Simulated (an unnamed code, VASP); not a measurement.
# KCl in VASP and in the unnamed code

```
CELL_PARAMETERS angstrom
0.00000 -3.07814 -3.41307
-3.07814 0.00000 -3.41307
3.07814 3.07814 -6.82614
ATOMIC_POSITIONS crystal
K 0.96865 0.04042 0.00000
K 0.53135 0.45958 0.50000
Cl 0.75000 0.75000 0.75000
Cl 0.25000 0.25000 0.25000
```

Change from the starting cell: mode 4 frozen in at -0.166 Å, strain +e along z and -e/2 along x and y +0.0700.

Alike in both runs: task single point; functional PBE; k mesh 6 × 6 × 6; occupations gaussian, width 0.05 eV; no spin polarisation.

|  | VASP | unnamed code |
| --- | --- | --- |
| version | VASP 6.6.1 | unnamed code |
| potentials or method | VASP PAW PBE potentials, release 64 (K_sv, Cl) | scalar-relativistic, plane waves, PAW |
| plane-wave cutoff (eV) | 520 | 420 |
| valence electrons in the cell | 32 | 32 |

```csv
,VASP,unnamed code,unnamed code less VASP
gap on the k mesh at the Fermi level (eV),5.01,5.02,+0.002
least direct gap on the mesh (eV),5.01,5.02,+0.002
pressure (GPa),0.8,0.8,-0.03
"traceless stress, the component that is largest in VASP (GPa)",-2.02,-1.98,+0.040
rms of the force components (eV/Å),0.130,0.128,-0.0022
```

Atom by atom the forces differ by 0.002 eV/Å (rms over components). With one functional, cell and mesh, what is left measures potentials, basis and numerics.

Time and hardware:

- unnamed code: 31 s of wall time on 1 thread of an Arm Neoverse N1, started by `dft run input.yaml --threads 1 --pin off --max-ram 2048MiB --backend cpu --events-out ev --progress --plain --runs-dir out`.

Each run was timed once on a shared host, so it is rough. A run may also have computed things that aren't shown. The unnamed code was a development build.
